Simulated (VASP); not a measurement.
# LuH3 (I4/mmm) in VASP: single point with r2SCAN

Aim: the single point of LuH3 with r2SCAN.

All numbers are computed with VASP 6.6.1; they aren't measurements. Logs are shortened: lines on timing, memory, paths and dates and some standing lists are left out, and cuts for length are marked.

## Step 1: The cell of the first run

Symmetry: I4/mmm, No. 139, tetragonal system. The conventional cell has a = 3.348 Å, b = 3.348 Å, c = 5.564 Å, α = 90.00°, β = 90.00°, γ = 90.00°. Within 2.9 Å of Lu (site symmetry 4/mmm) lie 14 H at 2.18 to 2.78 Å. Within 2.9 Å of H (site symmetry -4m2) lie 4 Lu at 2.18 Å and 10 H at 2.18 to 2.78 Å. Within 2.9 Å of H (site symmetry 4/mmm) lie 8 H at 2.18 Å and 6 Lu at 2.37 to 2.78 Å.

## Step 2: Single point, r2SCAN

POSCAR

```
LuH3
1.0
   -1.6740810000      1.6740810000      2.7822020000
    1.6740810000     -1.6740810000      2.7822020000
    1.6740810000      1.6740810000     -2.7822020000
Lu H
1 3
Direct
    0.0000000000      0.0000000000      0.0000000000
    0.7500000000      0.2500000000      0.5000000000
    0.2500000000      0.7500000000      0.5000000000
    0.5000000000      0.5000000000      0.0000000000
```

INCAR.step1

```
SYSTEM = LuH3
  PREC = Accurate
  ENCUT = 660
  ISMEAR = 1
  SIGMA = 0.3
  LREAL = .FALSE.
  LASPH = .TRUE.
  NELM = 120
  NBANDS = 22
  GGA = PE
  ALGO = Normal
  EDIFF = 1E-5
  LWAVE = .TRUE.
  LCHARG = .FALSE.
  GGA_COMPAT = .FALSE.
```

INCAR.step2

```
SYSTEM = LuH3
  PREC = Accurate
  ENCUT = 660
  EDIFF = 1E-6
  ISMEAR = 1
  SIGMA = 0.3
  LREAL = .FALSE.
  LASPH = .TRUE.
  NELM = 120
  ALGO = Normal
  ISIF = 2
  LWAVE = .FALSE.
  LCHARG = .FALSE.
  METAGGA = R2SCAN
  LMIXTAU = .TRUE.
  NBANDS = 22
  ISTART = 1
  GGA_COMPAT = .FALSE.
```

KPOINTS

```
Automatic mesh
0
G
  10 10 10
  0 0 0
```

Potentials or basis: VASP PAW PBE potentials, release 64 (Lu, H).

Run with:

```sh
cat potpaw_PBE.64/Lu/POTCAR potpaw_PBE.64/H/POTCAR > POTCAR
cp INCAR.step1 INCAR
mpirun -np 1 vasp_std > vasp.out
cp INCAR.step2 INCAR
mpirun -np 1 vasp_std > vasp.out
```

OUTCAR:

```text
SYSTEM = LuH3
   PREC = Accurate
   ENCUT = 660
   EDIFF = 1E-6
   ISMEAR = 1
   LREAL = .FALSE.
   LASPH = .TRUE.
   NELM = 120
   ISIF = 2
   METAGGA = R2SCAN
   ISTART = 1

 ion  position               nearest neighbor table
   1  0.000  0.000  0.000-   2 2.18   3 2.18   2 2.18   3 2.18   2 2.18   3 2.18   2 2.18   3 2.18

   2  0.750  0.250  0.500-   1 2.18   1 2.18   1 2.18   1 2.18
   3  0.250  0.750  0.500-   1 2.18   1 2.18   1 2.18   1 2.18
   4  0.500  0.500  0.000-

  LATTYP: Found a body centered tetragonal cell.
 ALAT       =     3.3481620000
 C/A-ratio  =     1.6619279473

  Lattice vectors:

 A1 = (  -1.6740810000,   1.6740810000,   2.7822020000)
 A2 = (   1.6740810000,  -1.6740810000,   2.7822020000)
 A3 = (   1.6740810000,   1.6740810000,  -2.7822020000)

Analysis of symmetry for initial positions (statically):
=====================================================================
 Subroutine PRICEL returns:
 Original cell was already a primitive cell.

 Routine SETGRP: Setting up the symmetry group for a
 body centered tetragonal supercell.

 Subroutine GETGRP returns: Found 16 space group operations
 (whereof 16 operations were pure point group operations)
 out of a pool of 16 trial point group operations.

The static configuration has the point symmetry D_4h.

Analysis of symmetry for dynamics (positions and initial velocities):
=====================================================================
 Subroutine PRICEL returns:
 Original cell was already a primitive cell.

 Routine SETGRP: Setting up the symmetry group for a
 body centered tetragonal supercell.

 Subroutine GETGRP returns: Found 16 space group operations
 (whereof 16 operations were pure point group operations)
 out of a pool of 16 trial point group operations.

The dynamic configuration has the point symmetry D_4h.

 Subroutine INISYM returns: Found 16 space group operations
 (whereof 16 operations are pure point group operations),
 and found     1 'primitive' translations

----------------------------------------------------------------------------------------

                                     Primitive cell

  volume of cell :      31.1890

  direct lattice vectors                    reciprocal lattice vectors
    -1.674081000  1.674081000  2.782202000     0.000000000  0.298671331  0.179713766
     1.674081000 -1.674081000  2.782202000     0.298671331  0.000000000  0.179713766
     1.674081000  1.674081000 -2.782202000     0.298671331  0.298671331  0.000000000

  length of vectors
     3.653182497  3.653182497  3.653182497     0.348570799  0.348570799  0.422385047

  position of ions in fractional coordinates (direct lattice)
     0.000000000  0.000000000  0.000000000
     0.750000000  0.250000000  0.500000000
     0.250000000  0.750000000  0.500000000
     0.500000000  0.500000000  0.000000000

  ion indices of the primitive-cell ions
   primitive index   ion index
                 1           1
                 2           2
                 3           3
                 4           4

----------------------------------------------------------------------------------------

 KPOINTS: Automatic mesh

Automatic generation of k-mesh.
 Grid dimensions read from file:
 generate k-points for:   10   10   10

 Generating k-lattice:

  Cartesian coordinates                     Fractional coordinates (reciprocal lattice)
     0.000000000  0.029867133  0.017971377     0.100000000  0.000000000  0.000000000
     0.029867133  0.000000000  0.017971377     0.000000000  0.100000000  0.000000000
     0.029867133  0.029867133  0.000000000     0.000000000  0.000000000  0.100000000

  Length of vectors
     0.034857080  0.034857080  0.042238505

  Shift w.r.t. Gamma in fractional coordinates (k-lattice)
     0.000000000  0.000000000  0.000000000

 Subroutine IBZKPT returns following result:
 ===========================================

 Found    102 irreducible k-points:

 Following reciprocal coordinates:
            Coordinates               Weight
  0.000000  0.000000  0.000000      1.000000
  0.100000  0.000000 -0.000000      8.000000
  0.200000  0.000000 -0.000000      8.000000
  0.300000 -0.000000  0.000000      8.000000
  0.400000  0.000000 -0.000000      8.000000
  0.500000  0.000000  0.000000      4.000000
[... 16 lines left out ...]
  0.300000  0.300000  0.000000      8.000000
  0.400000  0.300000  0.000000     16.000000
 [... further k-points ...]
   k-points           NKPTS =    102   k-points in BZ     NKDIM =    102   number of bands    NBANDS=     22
   number of dos      NEDOS =    301   number of ions     NIONS =      4
   total plane-waves  NPLWV =  32768
   dimension x,y,z NGX =    32 NGY =   32 NGZ =   32
   dimension x,y,z NGXF=    64 NGYF=   64 NGZF=   64
   ions per type =               1   3
   NGX,Y,Z   is equivalent  to a cutoff of  14.56, 14.56, 14.56 a.u.
   NGXF,Y,Z  is equivalent  to a cutoff of  29.12, 29.12, 29.12 a.u.
 SYSTEM =  LuH3
   PREC   = accura    normal or accurate (medium, high low for compatibility)
   ISTART =      1    job   : 0-new  1-cont  2-samecut
   ICHARG =      0    charge: 1-file 2-atom 10-const
   ISPIN  =      1    spin polarized calculation?
   LNONCOLLINEAR =      F non collinear calculations
   LSORBIT =      F    spin-orbit coupling
   LASPH  =      T    aspherical Exc in radial PAW
   ENCUT  =  660.0 eV  48.51 Ry    6.96 a.u.   7.65  7.65  7.65*2*pi/ulx,y,z
   NELM   =    120;   NELMIN=  2; NELMDL=  0     # of ELM steps
   EDIFF  = 0.1E-05   stopping-criterion for ELM
   LREAL  =      F    real-space projection
   EDIFFG = 0.1E-04   stopping-criterion for IOM
   NSW    =      0    number of steps for IOM
   IBRION =     -1    ionic relax: 0-MD 1-quasi-New 2-CG
   NFREE  =      0    steps in history (QN), initial steepest desc. (CG)
   ISIF   =      2    stress and relaxation
   ISYM   =      2    0-nonsym 1-usesym 2-fastsym
   POTIM  = 0.5000    time-step for ionic-motion
   TEBEG  =    0.0;   TEEND  =   0.0 temperature during run
   PSTRESS=    0.0 pullay stress
   NELECT =      28.0000    total number of electrons
   NUPDOWN=      -1.0000    fix difference up-down
   EMIN   =  10.00;   EMAX   =-10.00  energy-range for DOS
   EFERMI =   0.00;   METHOD = LEGACY
   ISMEAR =     1;   SIGMA  =   0.30  broadening in eV -4-tet -1-fermi 0-gaus
   EFERMI_NEDOS =   21; number of points for ismear=-14 and -15
   IALGO  =     38    algorithm
   IMIX   =      4    mixing-type and parameters
     AMIX     =   0.40;   BMIX     =  1.00
     AMIX_MAG =   1.60;   BMIX_MAG =  1.00
  volume/ion in A,a.u.               =       7.80        52.62
  Fermi-wavevector in a.u.,A,eV,Ry     =   1.579284  2.984415 33.934819  2.494139
  Thomas-Fermi vector in A             =   2.679687
   LORBIT       =      0    0 simple, 1 ext, 2 COOP (PROOUT), +10 PAW based schemes
   METAGGA = R2SCAN    functional components
   LHFCALC =     F    Hartree Fock is set to
   AEXX    =    0.0000 exact exchange contribution
   IVDW    =     0    specifies the selected vdW correction
   LEPSILON=     F    determine dielectric tensor
   LRPA    =     F    only Hartree local field effects (RPA)
 non-spin polarized calculation
 Methfessel and Paxton  Order N= 1 SIGMA  =   0.30
  energy-cutoff  :      660.00
  volume of cell :       31.19
 maximum number of plane-waves:      1215
   NGX = 15   NGY = 15   NGZ = 15

 number of electron      27.9999999 magnetization

 Free energy of the ion-electron system (eV)
  ---------------------------------------------------
  ext. energy  EPLUGINS =         0.00000000
  ---------------------------------------------------
  free energy    TOTEN  =       -50.71976806 eV

  energy without entropy =      -50.72108506  energy(sigma->0) =      -50.72020706

 E-fermi :   3.6798     XC(G=0): -12.4283

 val. band max:        3.5280548654   @ k =  -0.1000   0.1000   0.0000
 cond. band min:       3.7995009793   @ k =   0.5000   0.0000   0.0000
 fundamental gap:      0.2714461140
 Fermi energy:         3.6797640197

 k-point     1 :       0.0000    0.0000    0.0000
  band No.  band energies     occupation
      1     -54.8491      2.00000
      2     -24.7377      2.00000
      3     -24.6609      2.00000
      4     -24.6609      2.00000
      5      -7.7089      2.00000
      6      -2.3829      2.00000
[... 14 lines left out ...]
     21      15.6451      0.00000
     22      15.6451      0.00000

 k-point     2 :       0.1000    0.0000   -0.0000
  band No.  band energies     occupation
      1     -54.8465      2.00000
      2     -24.7570      2.00000
      3     -24.7022      2.00000
      4     -24.6618      2.00000
      5      -7.4581      2.00000
      6      -2.3840      2.00000
[... 14 lines left out ...]
     21      16.2376      0.00000
     22      16.3547      0.00000

 k-point     3 :       0.2000    0.0000   -0.0000
  band No.  band energies     occupation
      1     -54.8397      2.00000
      2     -24.8632      2.00000
      3     -24.7513      2.00000
      4     -24.6642      2.00000
      5      -6.7536      2.00000
      6      -2.3881      2.00000
[... 14 lines left out ...]
     21      15.3517      0.00000
     22      18.0113      0.00000
[... 476 lines left out ...]
 k-point    23 :       0.3000    0.3000    0.0000
  band No.  band energies     occupation
      1     -54.8157      2.00000
      2     -25.0114      2.00000
      3     -24.9607      2.00000
      4     -24.8152      2.00000
      5      -3.6980      2.00000
      6      -2.3247      2.00000
[... 14 lines left out ...]
     21      15.1910      0.00000
     22      15.3282      0.00000

 k-point    24 :       0.4000    0.3000    0.0000
  band No.  band energies     occupation
      1     -54.8116      2.00000
      2     -25.0735      2.00000
      3     -24.9469      2.00000
      4     -24.8346      2.00000
      5      -3.0506      2.00000
      6      -2.4742      2.00000
[... 14 lines left out ...]
     21      13.7821      0.00000
     22      16.7940      0.00000

 [... further k-points ...]

------------------------ aborting loop because EDIFF is reached ----------------------------------------

  FORCE on cell =-STRESS in cart. coord.  units (eV):
  Direction    XX          YY          ZZ          XY          YZ          ZX
  --------------------------------------------------------------------------------------
  -------------------------------------------------------------------------------------
  Total        0.1604794      0.1604794      0.1716261      0.0000000      0.0000000      0.0000000
  in kB        8.2438175      8.2438175      8.8164229      0.0000000      0.0000000      0.0000000
  external PRESSURE =       8.4346859 kB  Pullay stress =       0.0000000 kB

 VOLUME and BASIS-vectors are now :
 -----------------------------------------------------------------------------
  energy-cutoff  :      660.00
  volume of cell :       31.19
      direct lattice vectors                 reciprocal lattice vectors
    -1.674081000  1.674081000  2.782202000     0.000000000  0.298671331  0.179713766
     1.674081000 -1.674081000  2.782202000     0.298671331  0.000000000  0.179713766
     1.674081000  1.674081000 -2.782202000     0.298671331  0.298671331  0.000000000

 POSITION                                       TOTAL-FORCE (eV/Angst)
 -----------------------------------------------------------------------------------
      0.00000      0.00000      0.00000        -0.000000     -0.000000      0.000000
      0.00000      1.67408      1.39110         0.000000     -0.000000     -0.000000
      1.67408      0.00000      1.39110        -0.000000      0.000000      0.000000
      0.00000      0.00000      2.78220        -0.000000     -0.000000      0.000000
 -----------------------------------------------------------------------------------
    total drift:                                0.000000     -0.000000     -0.000000

  FREE ENERGIE OF THE ION-ELECTRON SYSTEM (eV)
  ---------------------------------------------------
  free  energy   TOTEN  =       -50.7197680578 eV

  energy  without entropy=      -50.7210850629  energy(sigma->0) =      -50.72020706
```

It took 6.1 min on 1 thread of Intel Xeon (Emerald Rapids), shared host; peak memory 0.27 GiB.

What came out:

* Free energy: -50.7198 eV
* Pressure: 0.8 GPa
* Band gap on the k mesh: 0.27 eV (least direct gap 0.59 eV)

Levels at points of the mesh, in eV from the valence-band top:
| k point | band 10 | band 11 | band 12 | band 13 | band 14 | band 15 | band 16 | band 17 | band 18 | band 19 |
| --- | --- | --- | --- | --- | --- | --- | --- | --- | --- | --- |
| (0.00, 0.00, 0.00) | -5.53 | -5.52 | -5.52 | -0.94 | -0.09 | 0.51 | 1.79 | 1.79 | 5.16 | 5.29 |
| (0.50, 0.00, 0.00) | -5.56 | -5.54 | -5.52 | -5.46 | -0.72 | 0.27 | 1.84 | 5.18 | 5.52 | 7.31 |
| (0.50, 0.50, 0.00) | -5.59 | -5.55 | -5.55 | -5.55 | -4.31 | 4.29 | 4.76 | 5.20 | 6.12 | 7.00 |
| (0.50, 0.50, 0.50) | -5.58 | -5.58 | -5.57 | -5.32 | -5.18 | 5.95 | 5.95 | 6.08 | 6.79 | 7.20 |

Caveat: the PAW data sets were made with another functional, which shifts forces and pressure a little; spin-orbit coupling is left out, which moves the levels of the heavy elements. A k mesh can miss the band edges.
